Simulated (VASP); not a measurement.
# Cu (P6_3/mmc) in VASP: single point with r2SCAN

Aim: the single point of Cu with r2SCAN.

Everything below comes from runs of VASP 6.6.1. Logs are shortened: lines on timing, memory, paths and dates and some standing lists are left out, and cuts for length are marked.

## 1. The cell of the first run

The structure is hexagonal, space group P6_3/mmc (No. 194). The conventional cell has a = 2.534 Å, b = 2.534 Å, c = 4.113 Å, α = 90.00°, β = 90.00°, γ = 120.00°. Within 3.3 Å of Cu (site symmetry -6m2) lie 12 Cu at 2.52 to 2.53 Å.

This isn't the form of Cu at room conditions, which is fcc.

## 2. Single point, r2SCAN

POSCAR reads:

```
Cu
1.0
    2.5340970000      0.0000000000      0.0000000000
   -1.2670480000      2.1945920000      0.0000000000
    0.0000000000      0.0000000000      4.1125710000
Cu
2
Direct
    0.3333333333      0.6666666667      0.2500000000
    0.6666666667      0.3333333333      0.7500000000
```

INCAR.step1 reads:

```
PREC     = Accurate       # precision mode
ENCUT    = 660            # plane-wave cutoff, eV
ISMEAR   = 1              # smearing method
SIGMA    = 0.1            # smearing width, eV
LREAL    = F              # projectors in reciprocal space
LASPH    = T              # aspherical terms in the spheres
NELM     = 120            # most SCF steps
NBANDS   = 18             # bands
GGA      = PE             # functional
ALGO     = Normal         # electronic algorithm
EDIFF    = 1E-5           # SCF threshold, eV
LWAVE    = T              # write WAVECAR
LCHARG   = F              # write CHGCAR
GGA_COMPAT= F
```

INCAR.step2 reads:

```
PREC     = Accurate       # precision mode
ENCUT    = 660            # plane-wave cutoff, eV
EDIFF    = 1E-6           # SCF threshold, eV
ISMEAR   = 1              # smearing method
SIGMA    = 0.1            # smearing width, eV
LREAL    = F              # projectors in reciprocal space
LASPH    = T              # aspherical terms in the spheres
NELM     = 120            # most SCF steps
ALGO     = Normal         # electronic algorithm
ISIF     = 2              # what is computed and relaxed
LWAVE    = F              # write WAVECAR
LCHARG   = F              # write CHGCAR
METAGGA  = R2SCAN         # meta-GGA
LMIXTAU  = T            
NBANDS   = 18             # bands
ISTART   = 1            
GGA_COMPAT= F
```

KPOINTS reads:

```
regular mesh
0
Gamma
  14 14 7
```

Potentials or basis: VASP PAW PBE potentials, release 64 (Cu).

Started as:

```bash
$ cat potpaw_PBE.64/Cu/POTCAR > POTCAR
$ cp INCAR.step1 INCAR
$ mpirun -np 1 vasp_std > vasp.out
$ cp INCAR.step2 INCAR
$ mpirun -np 1 vasp_std > vasp.out
```

OUTCAR:

```text
PREC = Accurate
   ENCUT = 660
   EDIFF = 1E-6
   ISMEAR = 1
   LREAL = F
   LASPH = T
   NELM = 120
   ISIF = 2
   METAGGA = R2SCAN
   ISTART = 1

 ion  position               nearest neighbor table
   1  0.333  0.667  0.250-   2 2.52   2 2.52   2 2.52   2 2.52   2 2.52   2 2.52
   2  0.667  0.333  0.750-   1 2.52   1 2.52   1 2.52   1 2.52   1 2.52   1 2.52

  LATTYP: Found a hexagonal cell.
 ALAT       =     2.5340970000
 C/A-ratio  =     1.6228940723

  Lattice vectors:

 A1 = (   2.5340970000,   0.0000000000,   0.0000000000)
 A2 = (  -1.2670480000,   2.1945920000,   0.0000000000)
 A3 = (   0.0000000000,   0.0000000000,   4.1125710000)

Analysis of symmetry for initial positions (statically):
=====================================================================
 Subroutine PRICEL returns:
 Original cell was already a primitive cell.

 Routine SETGRP: Setting up the symmetry group for a
 hexagonal supercell.

 Subroutine GETGRP returns: Found 24 space group operations
 (whereof 12 operations were pure point group operations)
 out of a pool of 24 trial point group operations.

The static configuration has the point symmetry D_3d.
 The point group associated with its full space group is D_6h.

Analysis of symmetry for dynamics (positions and initial velocities):
=====================================================================
 Subroutine PRICEL returns:
 Original cell was already a primitive cell.

 Routine SETGRP: Setting up the symmetry group for a
 hexagonal supercell.

 Subroutine GETGRP returns: Found 24 space group operations
 (whereof 12 operations were pure point group operations)
 out of a pool of 24 trial point group operations.

The dynamic configuration has the point symmetry D_3d.
 The point group associated with its full space group is D_6h.

 Subroutine INISYM returns: Found 24 space group operations
 (whereof 12 operations are pure point group operations),
 and found     1 'primitive' translations

----------------------------------------------------------------------------------------

                                     Primitive cell

  volume of cell :      22.8713

  direct lattice vectors                    reciprocal lattice vectors
     2.534097000  0.000000000  0.000000000     0.394617886  0.227832692  0.000000000
    -1.267048000  2.194592000  0.000000000     0.000000000  0.455665563  0.000000000
     0.000000000  0.000000000  4.112571000     0.000000000  0.000000000  0.243156896

  length of vectors
     2.534097000  2.534096423  4.112571000     0.455665460  0.455665563  0.243156896

  position of ions in fractional coordinates (direct lattice)
     0.333333333  0.666666667  0.250000000
     0.666666667  0.333333333  0.750000000

  ion indices of the primitive-cell ions
   primitive index   ion index
                 1           1
                 2           2

----------------------------------------------------------------------------------------

 KPOINTS: regular mesh

Automatic generation of k-mesh.
 Grid dimensions read from file:
 generate k-points for:   14   14    7

 Generating k-lattice:

  Cartesian coordinates                     Fractional coordinates (reciprocal lattice)
     0.028186992  0.016273764  0.000000000     0.071428571  0.000000000  0.000000000
     0.000000000  0.032547540  0.000000000     0.000000000  0.071428571  0.000000000
     0.000000000  0.000000000  0.034736699     0.000000000  0.000000000  0.142857143

  Length of vectors
     0.032547533  0.032547540  0.034736699

  Shift w.r.t. Gamma in fractional coordinates (k-lattice)
     0.000000000  0.000000000  0.000000000

 Subroutine IBZKPT returns following result:
 ===========================================

 Found     96 irreducible k-points:

 Following reciprocal coordinates:
            Coordinates               Weight
  0.000000  0.000000  0.000000      1.000000
  0.071429  0.000000  0.000000      6.000000
  0.142857  0.000000  0.000000      6.000000
  0.214286  0.000000  0.000000      6.000000
  0.285714 -0.000000  0.000000      6.000000
  0.357143  0.000000  0.000000      6.000000
[... 16 lines left out ...]
  0.285714  0.285714  0.000000      6.000000
  0.357143  0.285714  0.000000      6.000000
 [... further k-points ...]
   k-points           NKPTS =     96   k-points in BZ     NKDIM =     96   number of bands    NBANDS=     18
   number of dos      NEDOS =    301   number of ions     NIONS =      2
   total plane-waves  NPLWV =  20736
   dimension x,y,z NGX =    24 NGY =   24 NGZ =   36
   dimension x,y,z NGXF=    48 NGYF=   48 NGZF=   72
   ions per type =               2
   NGX,Y,Z   is equivalent  to a cutoff of  15.74, 15.74, 14.55 a.u.
   NGXF,Y,Z  is equivalent  to a cutoff of  31.49, 31.49, 29.11 a.u.
 SYSTEM =  unknown system
   PREC   = accura    normal or accurate (medium, high low for compatibility)
   ISTART =      1    job   : 0-new  1-cont  2-samecut
   ICHARG =      0    charge: 1-file 2-atom 10-const
   ISPIN  =      1    spin polarized calculation?
   LNONCOLLINEAR =      F non collinear calculations
   LSORBIT =      F    spin-orbit coupling
   LASPH  =      T    aspherical Exc in radial PAW
   ENCUT  =  660.0 eV  48.51 Ry    6.96 a.u.   5.31  5.31  8.61*2*pi/ulx,y,z
   NELM   =    120;   NELMIN=  2; NELMDL=  0     # of ELM steps
   EDIFF  = 0.1E-05   stopping-criterion for ELM
   LREAL  =      F    real-space projection
   EDIFFG = 0.1E-04   stopping-criterion for IOM
   NSW    =      0    number of steps for IOM
   IBRION =     -1    ionic relax: 0-MD 1-quasi-New 2-CG
   NFREE  =      0    steps in history (QN), initial steepest desc. (CG)
   ISIF   =      2    stress and relaxation
   ISYM   =      2    0-nonsym 1-usesym 2-fastsym
   POTIM  = 0.5000    time-step for ionic-motion
   TEBEG  =    0.0;   TEEND  =   0.0 temperature during run
   PSTRESS=    0.0 pullay stress
   NELECT =      22.0000    total number of electrons
   NUPDOWN=      -1.0000    fix difference up-down
   EMIN   =  10.00;   EMAX   =-10.00  energy-range for DOS
   EFERMI =   0.00;   METHOD = LEGACY
   ISMEAR =     1;   SIGMA  =   0.10  broadening in eV -4-tet -1-fermi 0-gaus
   EFERMI_NEDOS =   21; number of points for ismear=-14 and -15
   IALGO  =     38    algorithm
   IMIX   =      4    mixing-type and parameters
     AMIX     =   0.40;   BMIX     =  1.00
     AMIX_MAG =   1.60;   BMIX_MAG =  1.00
  volume/ion in A,a.u.               =      11.44        77.17
  Fermi-wavevector in a.u.,A,eV,Ry     =   1.616041  3.053874 35.532798  2.611587
  Thomas-Fermi vector in A             =   2.710691
   LORBIT       =      0    0 simple, 1 ext, 2 COOP (PROOUT), +10 PAW based schemes
   METAGGA = R2SCAN    functional components
   LHFCALC =     F    Hartree Fock is set to
   AEXX    =    0.0000 exact exchange contribution
   IVDW    =     0    specifies the selected vdW correction
   LEPSILON=     F    determine dielectric tensor
   LRPA    =     F    only Hartree local field effects (RPA)
 non-spin polarized calculation
 Methfessel and Paxton  Order N= 1 SIGMA  =   0.10
  energy-cutoff  :      660.00
  volume of cell :       22.87
 maximum number of plane-waves:       893
 NGX is ok and might be reduce to    24

 number of electron      21.9999997 magnetization

 Free energy of the ion-electron system (eV)
  ---------------------------------------------------
  ext. energy  EPLUGINS =         0.00000000
  ---------------------------------------------------
  free energy    TOTEN  =       -21.63032979 eV

  energy without entropy =      -21.62951898  energy(sigma->0) =      -21.63005952

 E-fermi :   7.7264     XC(G=0): -13.9625

 val. band max:        7.7115935949   @ k =   0.1429   0.0000   0.1429
 cond. band min:       7.7566917773   @ k =   0.2143   0.0714   0.2857
 fundamental gap:      0.0450981824
 Fermi energy:         7.7263995455

 k-point     1 :       0.0000    0.0000    0.0000
  band No.  band energies     occupation
      1      -2.1260      2.00000
      2       2.3867      2.00000
      3       4.5800      2.00000
      4       4.6172      2.00000
      5       4.6172      2.00000
      6       4.8447      2.00000
[... 10 lines left out ...]
     17      32.5742      0.00000
     18      32.5743      0.00000

 k-point     2 :       0.0714    0.0000    0.0000
  band No.  band energies     occupation
      1      -1.9512      2.00000
      2       2.4847      2.00000
      3       4.4594      2.00000
      4       4.6806      2.00000
      5       4.7190      2.00000
      6       4.8152      2.00000
[... 10 lines left out ...]
     17      33.4964      0.00000
     18      33.5005      0.00000

 k-point     3 :       0.1429    0.0000    0.0000
  band No.  band energies     occupation
      1      -1.4356      2.00000
      2       2.7455      2.00000
      3       4.2860      2.00000
      4       4.5861      2.00000
      5       4.7068      2.00000
      6       4.8624      2.00000
[... 10 lines left out ...]
     17      31.7879      0.00000
     18      33.6021      0.00000

 k-point     4 :       0.2143    0.0000    0.0000
  band No.  band energies     occupation
      1      -0.6102      2.00000
      2       3.0503      2.00000
      3       4.0536      2.00000
      4       4.1220      2.00000
      5       4.6128      2.00000
      6       4.8489      2.00000
[... 375 lines left out ...]
      4       3.8824      2.00000
      5       4.3658      2.00000
      6       4.5456      2.00000
[... 10 lines left out ...]
     17      21.0356      0.00000
     18      24.1491      0.00000

 k-point    23 :       0.2857    0.2857    0.0000
  band No.  band energies     occupation
      1       3.2142      2.00000
      2       3.2971      2.00000
      3       3.5197      2.00000
      4       3.6409      2.00000
      5       4.3308      2.00000
      6       4.5338      2.00000
[... 10 lines left out ...]
     17      22.3349      0.00000
     18      22.5988      0.00000

 k-point    24 :       0.3571    0.2857    0.0000
  band No.  band energies     occupation
      1       3.2957      2.00000
      2       3.3522      2.00000
      3       3.4641      2.00000
      4       3.7354      2.00000
      5       4.3633      2.00000
      6       4.4431      2.00000
[... 10 lines left out ...]
     17      21.2272      0.00000
     18      22.2061      0.00000

 [... further k-points ...]
[... 5 lines left out ...]
  --------------------------------------------------------------------------------------
  -------------------------------------------------------------------------------------
  Total        0.0701554      0.0701554      0.1764341      0.0000000      0.0000000      0.0000000
  in kB        4.9145216      4.9145199     12.3595519      0.0000011      0.0000000      0.0000000
  external PRESSURE =       7.3961978 kB  Pullay stress =       0.0000000 kB

 VOLUME and BASIS-vectors are now :
 -----------------------------------------------------------------------------
  energy-cutoff  :      660.00
  volume of cell :       22.87
      direct lattice vectors                 reciprocal lattice vectors
     2.534097000  0.000000000  0.000000000     0.394617886  0.227832692  0.000000000
    -1.267048000  2.194592000  0.000000000     0.000000000  0.455665563  0.000000000
     0.000000000  0.000000000  4.112571000     0.000000000  0.000000000  0.243156896

 POSITION                                       TOTAL-FORCE (eV/Angst)
 -----------------------------------------------------------------------------------
      0.00000      1.46306      1.02814        -0.000000      0.000000      0.000000
      1.26705      0.73153      3.08443         0.000000     -0.000000      0.000000
 -----------------------------------------------------------------------------------
    total drift:                                0.000000     -0.000000      0.000000

  FREE ENERGIE OF THE ION-ELECTRON SYSTEM (eV)
  ---------------------------------------------------
  free  energy   TOTEN  =       -21.6303297891 eV

  energy  without entropy=      -21.6295189764  energy(sigma->0) =      -21.63005952
```

Run time: 4.9 min. Hardware: 1 thread of Intel Xeon 8481C, shared host; peak memory 0.19 GiB.

Results:

```yaml
Free_energy: -21.6303 eV
Pressure: 0.7 GPa
Band_gap_on_the_k_mesh: zero (bands 11 and 12 overlap by 5.74 eV)
```

Levels at points of the mesh, in eV from the Fermi level:
```csv
k point,band 8,band 9,band 10,band 11,band 12,band 13,band 14,band 15
"(0.00, 0.00, 0.00)",-2.61,-2.61,-1.80,-1.80,-1.01,4.31,22.40,23.21
"(0.50, 0.00, 0.00)",-1.70,-1.64,-1.59,0.04,1.76,8.37,8.91,11.32
```

Caveat: the PAW data sets were made with another functional, which shifts forces and pressure a little.

The gap in the log of VASP goes by the Fermi energy; the results here count the filled bands.